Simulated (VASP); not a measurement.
**CmNiAs: single point with PBEsol**

Crystal: CmNiAs.

```
CELL_PARAMETERS angstrom
4.03008 0.00000 0.00000
-2.01504 3.49015 0.00000
0.00000 0.00000 3.89242
ATOMIC_POSITIONS crystal
As 0.66667 0.33333 0.50000
Ni 0.33333 0.66667 0.50000
Cm 0.00000 0.00000 0.00000
```

```yaml
Program: VASP 6.6.1
Task: single point
Functional: PBEsol
Potentials_or_basis: VASP PAW PBE potentials, release 64 (As, Ni, Cm)
Cutoff: 520 eV
k_mesh: 10 × 10 × 8
Occupations: gaussian, width 0.05 eV
Spin: collinear spin
Starting_moments: "[0.0, 0.05, 7.36] μB"
```

* Pressure: -0.2 GPa
* Net moment: 7.13 μB per cell
* Site moments: As -0.04; Ni +0.04; Cm +6.73 μB
* Valence electrons inside the program's atomic spheres: As 2.89; Ni 9.46; Cm 16.21

Stress tensor (GPa, compression positive):
```
-0.11  0.00  0.00
 0.00 -0.11  0.00
 0.00  0.00 -0.24
```

Levels at points of the mesh, in eV from the Fermi level:
Spin up:
```tsv
k point	band 18	band 19	band 20	band 21	band 22	band 23
(0.00, 0.00, 0.00)	-0.24	-0.24	-0.17	0.24	1.44	3.87
(0.50, 0.00, 0.00)	-1.73	-0.38	-0.32	0.27	3.76	4.17
(0.00, 0.00, 0.50)	-1.16	1.70	1.70	2.00	2.00	2.19
(0.50, 0.00, 0.50)	-1.53	-1.24	-0.87	-0.48	3.76	4.81
```
Spin down:
```csv
k point,band 11,band 12,band 13,band 14,band 15,band 16
"(0.00, 0.00, 0.00)",-1.07,-0.01,0.05,0.05,1.34,1.34
"(0.50, 0.00, 0.00)",-1.90,-1.04,-0.29,0.61,1.15,1.32
"(0.00, 0.00, 0.50)",-1.35,0.31,0.31,0.79,1.27,1.59
"(0.50, 0.00, 0.50)",-1.70,-1.30,-0.85,0.21,1.24,1.33
```

Wall time 14 min on 1 thread of Intel(R) Xeon(R) Platinum 8488C (Sapphire Rapids), with other jobs on the host, peak memory 0.35 GiB.

Caveat: the magnetic or orbital state may not be the lowest; the PAW data sets were made with another functional, which shifts forces and pressure a little; spin-orbit coupling is left out, which moves the levels of the heavy elements; a cell with one magnetic atom can't hold antiferromagnetic order, which such compounds often take.
